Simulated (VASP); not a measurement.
Al5Cl:

```xyz
6
Lattice="0.0000 3.8957 3.8957 3.8957 0.0000 3.8957 3.8957 3.8957 0.0000" Properties=species:S:1:pos:R:3 pbc="T T T"
Al    6.9408    6.9408    6.9408
Al    4.7463    4.7463    6.9408
Al    4.7463    6.9408    4.7463
Al    6.9408    4.7463    4.7463
Al    1.9479    1.9479    1.9479
Cl    3.8957    3.8957    3.8957
```

The cell was generated, and may not be a known phase.

- Program: VASP 6.6.1
- Task: relaxation of cell and atoms
- Functional: PBE
- Potentials or basis: VASP PAW PBE potentials, release 64 (Al, Cl)
- Cutoff: 500 eV
- k mesh: 4 × 4 × 4
- Occupations: gaussian, width 0.1 eV
- Spin: no spin polarisation

At the start: pressure 5.3 GPa; volume 19.71 Å³/atom.

Question: Where does the relaxation end?

Answer: Over 7 steps the energy falls by 257.0 meV/atom and the volume is 19.53 Å³/atom (-0.9 %); space group F-43m (No. 216, to 0.1 Å) before and after.

The path:
| step | energy change (eV) | largest force (eV/Å) | pressure (GPa) | volume (Å³) |
| --- | --- | --- | --- | --- |
| 1 | 0.0000 | 4.2157 | 5.29 | 118.25 |
| 2 | -1.3733 | 0.0316 | -3.93 | 129.73 |
| 3 | -1.3905 | 0.3302 | -3.42 | 128.16 |
| 4 | -1.5266 | 0.0944 | -1.30 | 120.66 |
| 5 | -1.5418 | 0.0416 | -0.11 | 117.57 |
| 6 | -1.5418 | 0.0517 | -0.03 | 117.36 |
| 7 | -1.5421 | 0.0176 | 0.04 | 117.21 |

Final structure:
```
CELL_PARAMETERS angstrom
0.00000 3.88426 3.88426
3.88426 0.00000 3.88426
3.88426 3.88426 0.00000
ATOMIC_POSITIONS crystal
Al 0.87519 0.87519 0.87519
Al 0.87519 0.87519 0.37443
Al 0.87519 0.37443 0.87519
Al 0.37443 0.87519 0.87519
Al 0.25000 0.25000 0.25000
Cl 0.50000 0.50000 0.50000
```

Caveat: the highest band is partly filled, so the run has too few bands.

Run time: the PBE cell relaxation behind this (6 atoms in its input) took 1.9 min (wall time) on one MPI rank of Intel Xeon 8481C. Launch command: `mpirun -np 1 vasp_std > vasp.out`. The host was shared with other jobs, which can slow a run.
